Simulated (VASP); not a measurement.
# HfGe3 (Pm-3m) in VASP: notebook, part 2 of 2

VASP 6.6.1.

### 4 Relaxation of cell and atoms, PBE

INCAR reads:

```
SYSTEM = HfGe3
  PREC = Accurate
  ENCUT = 600
  EDIFF = 1E-7
  ISMEAR = 0
  SIGMA = 0.1
  LREAL = .False.
  LASPH = .True.
  NELM = 80
  ALGO = Fast
  ISIF = 3
  LWAVE = .False.
  LCHARG = .False.
  GGA = PE
  IBRION = 2
  NSW = 100
  EDIFFG = -0.01
```

KPOINTS reads:

```
regular mesh
0
Gamma
  12 12 12
  0 0 0
```

POSCAR reads:

```
HfGe3
1.0
    4.1435409588      0.0000000000      0.0000000000
    0.0000000000      4.1435409588      0.0000000000
    0.0000000000      0.0000000000      4.1435409588
Hf Ge
1 3
Direct
    0.0000000000      0.0000000000      0.0000000000
    0.0000000000      0.5000000000      0.5000000000
    0.5000000000      0.0000000000      0.5000000000
    0.5000000000      0.5000000000      0.0000000000
```

Potentials or basis: VASP PAW PBE potentials, release 64 (Hf_pv, Ge_d).

Run with:

```bash
$ cat potpaw_PBE.64/Hf_pv/POTCAR potpaw_PBE.64/Ge_d/POTCAR > POTCAR
$ mpirun -np 1 vasp_std > vasp.out
```

OUTCAR:

```text
SYSTEM = HfGe3
   PREC = Accurate
   ENCUT = 600
   EDIFF = 1E-7
   ISMEAR = 0
   LREAL = .False.
   LASPH = .True.
   NELM = 80
   ISIF = 3
   GGA = PE
   IBRION = 2
   NSW = 100
   EDIFFG = -0.01

 ion  position               nearest neighbor table
   1  0.000  0.000  0.000-   2 2.93   3 2.93   4 2.93   2 2.93   3 2.93   2 2.93   4 2.93   2 2.93
                             3 2.93   4 2.93   3 2.93   4 2.93
   2  0.000  0.500  0.500-   1 2.93   1 2.93   1 2.93   1 2.93
   3  0.500  0.000  0.500-   1 2.93   1 2.93   1 2.93   1 2.93
   4  0.500  0.500  0.000-   1 2.93   1 2.93   1 2.93   1 2.93

  LATTYP: Found a simple cubic cell.
 ALAT       =     4.1435409588

  Lattice vectors:

 A1 = (   4.1435409588,   0.0000000000,   0.0000000000)
 A2 = (   0.0000000000,   4.1435409588,   0.0000000000)
 A3 = (   0.0000000000,   0.0000000000,   4.1435409588)

Analysis of symmetry for initial positions (statically):
=====================================================================
 Subroutine PRICEL returns:
 Original cell was already a primitive cell.

 Routine SETGRP: Setting up the symmetry group for a
 simple cubic supercell.

 Subroutine GETGRP returns: Found 48 space group operations
 (whereof 48 operations were pure point group operations)
 out of a pool of 48 trial point group operations.

The static configuration has the point symmetry O_h .

Analysis of symmetry for dynamics (positions and initial velocities):
=====================================================================
 Subroutine PRICEL returns:
 Original cell was already a primitive cell.

 Routine SETGRP: Setting up the symmetry group for a
 simple cubic supercell.

 Subroutine GETGRP returns: Found 48 space group operations
 (whereof 48 operations were pure point group operations)
 out of a pool of 48 trial point group operations.

The dynamic configuration has the point symmetry O_h .

 Subroutine INISYM returns: Found 48 space group operations
 (whereof 48 operations are pure point group operations),
 and found     1 'primitive' translations

----------------------------------------------------------------------------------------

                                     Primitive cell

  volume of cell :      71.1402

  direct lattice vectors                    reciprocal lattice vectors
     4.143540959  0.000000000  0.000000000     0.241339475  0.000000000  0.000000000
     0.000000000  4.143540959  0.000000000     0.000000000  0.241339475  0.000000000
     0.000000000  0.000000000  4.143540959     0.000000000  0.000000000  0.241339475

  length of vectors
     4.143540959  4.143540959  4.143540959     0.241339475  0.241339475  0.241339475

  position of ions in fractional coordinates (direct lattice)
     0.000000000  0.000000000  0.000000000
     0.000000000  0.500000000  0.500000000
     0.500000000  0.000000000  0.500000000
     0.500000000  0.500000000  0.000000000

  ion indices of the primitive-cell ions
   primitive index   ion index
                 1           1
                 2           2
                 3           3
[... 35 lines left out ...]
  0.416667  0.000000  0.000000      6.000000
[... 16 lines left out ...]
  0.333333  0.333333  0.000000     12.000000
  0.416667  0.333333  0.000000     24.000000
 [... further k-points ...]
   k-points           NKPTS =     84   k-points in BZ     NKDIM =     84   number of bands    NBANDS=     31
   number of dos      NEDOS =    301   number of ions     NIONS =      4
   total plane-waves  NPLWV =  46656
   dimension x,y,z NGX =    36 NGY =   36 NGZ =   36
   dimension x,y,z NGXF=    72 NGYF=   72 NGZF=   72
   ions per type =               1   3
   NGX,Y,Z   is equivalent  to a cutoff of  14.44, 14.44, 14.44 a.u.
   NGXF,Y,Z  is equivalent  to a cutoff of  28.89, 28.89, 28.89 a.u.
 SYSTEM =  HfGe3
   PREC   = accura    normal or accurate (medium, high low for compatibility)
   ISTART =      0    job   : 0-new  1-cont  2-samecut
   ICHARG =      2    charge: 1-file 2-atom 10-const
   ISPIN  =      1    spin polarized calculation?
   LNONCOLLINEAR =      F non collinear calculations
   LSORBIT =      F    spin-orbit coupling
   LASPH  =      T    aspherical Exc in radial PAW
   ENCUT  =  600.0 eV  44.10 Ry    6.64 a.u.   8.28  8.28  8.28*2*pi/ulx,y,z
   NELM   =     80;   NELMIN=  2; NELMDL= -5     # of ELM steps
   EDIFF  = 0.1E-06   stopping-criterion for ELM
   LREAL  =      F    real-space projection
   EDIFFG = -.1E-01   stopping-criterion for IOM
   NSW    =    100    number of steps for IOM
   IBRION =      2    ionic relax: 0-MD 1-quasi-New 2-CG
   NFREE  =      1    steps in history (QN), initial steepest desc. (CG)
   ISIF   =      3    stress and relaxation
   ISYM   =      2    0-nonsym 1-usesym 2-fastsym
   POTIM  = 0.5000    time-step for ionic-motion
   TEBEG  =    0.0;   TEEND  =   0.0 temperature during run
   PSTRESS=    0.0 pullay stress
   NELECT =      52.0000    total number of electrons
   NUPDOWN=      -1.0000    fix difference up-down
   EMIN   =  10.00;   EMAX   =-10.00  energy-range for DOS
   EFERMI =   0.00;   METHOD = LEGACY
   ISMEAR =     0;   SIGMA  =   0.10  broadening in eV -4-tet -1-fermi 0-gaus
   EFERMI_NEDOS =   21; number of points for ismear=-14 and -15
   IALGO  =     68    algorithm
   IMIX   =      4    mixing-type and parameters
     AMIX     =   0.40;   BMIX     =  1.00
     AMIX_MAG =   1.60;   BMIX_MAG =  1.00
  volume/ion in A,a.u.               =      17.79       120.02
  Fermi-wavevector in a.u.,A,eV,Ry     =   1.474702  2.786783 29.589221  2.174746
  Thomas-Fermi vector in A             =   2.589441
   LORBIT       =      0    0 simple, 1 ext, 2 COOP (PROOUT), +10 PAW based schemes
   GGA     = PE    functional components
   LHFCALC =     F    Hartree Fock is set to
   AEXX    =    0.0000 exact exchange contribution
   IVDW    =     0    specifies the selected vdW correction
   LEPSILON=     F    determine dielectric tensor
   LRPA    =     F    only Hartree local field effects (RPA)
 conjugate gradient relaxation of ions
 non-spin polarized calculation
 RMM-DIIS sequential band-by-band and
 Gauss-broadening in eV      SIGMA  =   0.10
  energy-cutoff  :      600.00
  volume of cell :       71.14
 maximum number of plane-waves:      2401
 NGX is ok and might be reduce to    36

--------------------------------------- Ionic step        1  -------------------------------------------

 number of electron      52.0000051 magnetization

 Free energy of the ion-electron system (eV)
  ---------------------------------------------------
  ext. energy  EPLUGINS =         0.00000000
  ---------------------------------------------------
  free energy    TOTEN  =       -23.66032723 eV

  energy without entropy =      -23.64777714  energy(sigma->0) =      -23.65405219

------------------------ aborting loop because EDIFF is reached ----------------------------------------

  FORCE on cell =-STRESS in cart. coord.  units (eV):
  Direction    XX          YY          ZZ          XY          YZ          ZX
  --------------------------------------------------------------------------------------
  -------------------------------------------------------------------------------------
  Total        1.3925829      1.3925829      1.3925829      0.0000000     -0.0000000     -0.0000000
  in kB       31.3629369     31.3629369     31.3629369      0.0000000     -0.0000000     -0.0000000
  external PRESSURE =      31.3629369 kB  Pullay stress =       0.0000000 kB
[... 63 lines left out ...]
--------------------------------------- Ionic step        3  -------------------------------------------

 number of electron      52.0000023 magnetization

 Free energy of the ion-electron system (eV)
  ---------------------------------------------------
  ext. energy  EPLUGINS =         0.00000000
  ---------------------------------------------------
  free energy    TOTEN  =       -23.68233458 eV

  energy without entropy =      -23.66934573  energy(sigma->0) =      -23.67584015

 E-fermi :   7.4071     XC(G=0): -11.6494

 val. band max:        7.3861561292   @ k =   0.5000   0.4167   0.0833
 cond. band min:       7.4073442095   @ k =   0.4167   0.1667   0.1667
 fundamental gap:      0.0211880803
 Fermi energy:         7.4070886819

 k-point     1 :       0.0000    0.0000    0.0000
  band No.  band energies     occupation
      1     -24.4080      2.00000
      2     -24.4080      2.00000
      3     -24.4080      2.00000
      4     -17.5082      2.00000
      5     -17.4959      2.00000
      6     -17.4959      2.00000
[... 805 lines left out ...]
     30       9.4515      0.00000
     31      11.1991      0.00000

 [... further k-points ...]

------------------------ aborting loop because EDIFF is reached ----------------------------------------

  FORCE on cell =-STRESS in cart. coord.  units (eV):
  Direction    XX          YY          ZZ          XY          YZ          ZX
  --------------------------------------------------------------------------------------
  -------------------------------------------------------------------------------------
  Total       -0.0051663     -0.0051663     -0.0051663     -0.0000000     -0.0000000      0.0000000
  in kB       -0.1126831     -0.1126831     -0.1126831     -0.0000000     -0.0000000      0.0000000
  external PRESSURE =      -0.1126831 kB  Pullay stress =       0.0000000 kB
[... 19 lines left out ...]
  FREE ENERGIE OF THE ION-ELECTRON SYSTEM (eV)
  ---------------------------------------------------
  free  energy   TOTEN  =       -23.6823345812 eV

  energy  without entropy=      -23.6693457284  energy(sigma->0) =      -23.67584015

 reached required accuracy - stopping structural energy minimisation
```

CONTCAR:

```text
HfGe3
   1.00000000000000
     4.1880366608731414   -0.0000000000000000   -0.0000000000000000
     0.0000000000000000    4.1880366608731414   -0.0000000000000000
     0.0000000000000000   -0.0000000000000000    4.1880366608731414
  Hf              Ge
     1     3
Direct
     0.0000000000000000    0.0000000000000000    0.0000000000000000
     0.0000000000000000    0.5000000000000000    0.5000000000000000
     0.5000000000000000    0.0000000000000000    0.5000000000000000
     0.5000000000000000    0.5000000000000000    0.0000000000000000

  0.00000000E+00  0.00000000E+00  0.00000000E+00
  0.00000000E+00  0.00000000E+00  0.00000000E+00
  0.00000000E+00  0.00000000E+00  0.00000000E+00
  0.00000000E+00  0.00000000E+00  0.00000000E+00
```

It took 27 min on 1 thread of Oxide Virtual Turin-like, shared host; peak memory 0.33 GiB.

Results:

| Item | Value |
| --- | --- |
| Free energy | -23.6823 eV |
| Relaxed volume | 18.36 Å³/atom |
| Relaxed cell | a = 4.188 Å, b = 4.188 Å, c = 4.188 Å, α = 90.00°, β = 90.00°, γ = 90.00° |
| Space group after relaxing (to 0.1 Å) | Pm-3m (No. 221) |
| Energy gained by relaxing | 5.5 meV/atom |
| Ionic steps | 3 |
| Pressure after relaxing | 0.0 GPa |
| Band gap on the k mesh | zero (bands 26 and 27 overlap by 1.73 eV) |

The path:
```csv
step,energy change (eV),largest force (eV/Å),pressure (GPa),volume (Å³)
1,0.0000,0.0000,3.14,71.14
2,-0.0154,0.0000,-1.57,74.79
3,-0.0220,0.0000,-0.01,73.46
```

Final structure:
```cif
data_structure
_symmetry_space_group_name_H-M 'P 1'
_symmetry_Int_Tables_number 1
_cell_length_a 4.1880
_cell_length_b 4.1880
_cell_length_c 4.1880
_cell_angle_alpha 90.000
_cell_angle_beta 90.000
_cell_angle_gamma 90.000
_cell_volume 73.46
loop_
_atom_site_label
_atom_site_type_symbol
_atom_site_fract_x
_atom_site_fract_y
_atom_site_fract_z
_atom_site_occupancy
Hf1 Hf 0.00000 0.00000 0.00000 1
Ge1 Ge 0.00000 0.50000 0.50000 1
Ge2 Ge 0.50000 0.00000 0.50000 1
Ge3 Ge 0.50000 0.50000 0.00000 1
```

Caveat: spin-orbit coupling is left out, which moves the levels of the heavy elements.

### 5 Summary

| task | cell | k mesh | cutoff (eV) | gap on the mesh (eV) | pressure (GPa) |
| --- | --- | --- | --- | --- | --- |
| single point | a = 4.144 Å, 4 atoms | 4 × 4 × 4 | 520 | none | 2.8 |
| single point | a = 4.192 Å, 4 atoms | 12 × 12 × 12 | 520 | none | -0.3 |
| relaxation of cell and atoms | relaxed from a = 4.144 Å, 4 atoms | 12 × 12 × 12 | 600 | none | 0.0 |

Alike in all rows: level PBE; potentials or basis VASP PAW PBE potentials, release 64 (Hf_pv, Ge_d); no spin polarisation; smearing gaussian 0.1 eV.

Caveats: some runs use coarse meshes; spin-orbit coupling is left out, which moves the levels of the heavy elements.

Total energies depend on the potentials used, so only differences within one code and one set of settings carry meaning.

The gap in the log of VASP goes by the Fermi energy; the results here count the filled bands.